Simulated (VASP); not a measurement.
Write the native input for VASP 6.6.1 that does the following.

```yaml
Task: relaxation of cell and atoms
Functional: r2SCAN
Potentials_or_basis: VASP PAW PBE potentials, release 64 (Al)
Cutoff: 550 eV
k_mesh: 18 × 18 × 18
Occupations: gaussian, width 0.1 eV
Spin: no spin polarisation
Dipole_correction: no
Further_INCAR_settings: ALGO = Normal; EDIFF = 1e-07; IBRION = 2; EDIFFG = -0.002; NSW = 100; ISIF = 3
```

Crystal: Al.

```xyz
1
Lattice="0.0000 2.0195 2.0195 2.0195 0.0000 2.0195 2.0195 2.0195 0.0000" Properties=species:S:1:pos:R:3 pbc="T T T"
Al    0.0000    0.0000    0.0000
```

The input as run:

POSCAR

```
Al
1.0
    0.0000000000      2.0194648500      2.0194648500
    2.0194648500      0.0000000000      2.0194648500
    2.0194648500      2.0194648500      0.0000000000
Al
1
Direct
    0.0000000000      0.0000000000      0.0000000000
```

INCAR.step1

```
PREC = Accurate
ENCUT = 550
ISMEAR = 0
SIGMA = 0.1
LREAL = False
LASPH = True
NELM = 120
GGA = PE
ALGO = Normal
EDIFF = 1E-5
LWAVE = True
LCHARG = False
GGA_COMPAT = False
IBRION = 2
ISIF = 3
EDIFFG = -0.005
NELMIN = 4
NSW = 100
```

INCAR.step2

```
PREC = Accurate
ENCUT = 550
EDIFF = 1E-7
ISMEAR = 0
SIGMA = 0.1
LREAL = False
LASPH = True
NELM = 120
ALGO = Normal
ISIF = 3
LWAVE = False
LCHARG = False
METAGGA = R2SCAN
LMIXTAU = True
IBRION = 2
NSW = 100
EDIFFG = -0.002
ISTART = 1
GGA_COMPAT = False
NELMIN = 4
```

KPOINTS

```
Automatic mesh
0
Gamma
  18 18 18
```

Potentials or basis: VASP PAW PBE potentials, release 64 (Al).

The run is started by

```sh
$ cat potpaw_PBE.64/Al/POTCAR > POTCAR
$ cp INCAR.step1 INCAR
$ mpirun -np 1 vasp_std > vasp.out
$ cp INCAR.step2 INCAR
$ mpirun -np 1 vasp_std > vasp.out
```

Results of the run:

```yaml
Relaxed_volume: 15.85 Å³/atom
Relaxed_cell: a = 2.820 Å, b = 2.820 Å, c = 2.820 Å, α = 60.00°, β = 60.00°, γ = 60.00°
Space_group_after_relaxing_to_0.1_Å: Fm-3m (No. 225)
Energy_gained_by_relaxing: 6.7 meV/atom
Ionic_steps: 16
Pressure_after_relaxing: 0.0 GPa
Band_gap_on_the_k_mesh: zero (an odd number of electrons rules out a gap without spin polarisation)
```

Caveat: the PAW data sets were made with another functional, which shifts forces and pressure a little.

Run time: 8.9 min on 1 thread of Intel Xeon 8481C, on a shared host, peak memory 0.15 GiB.
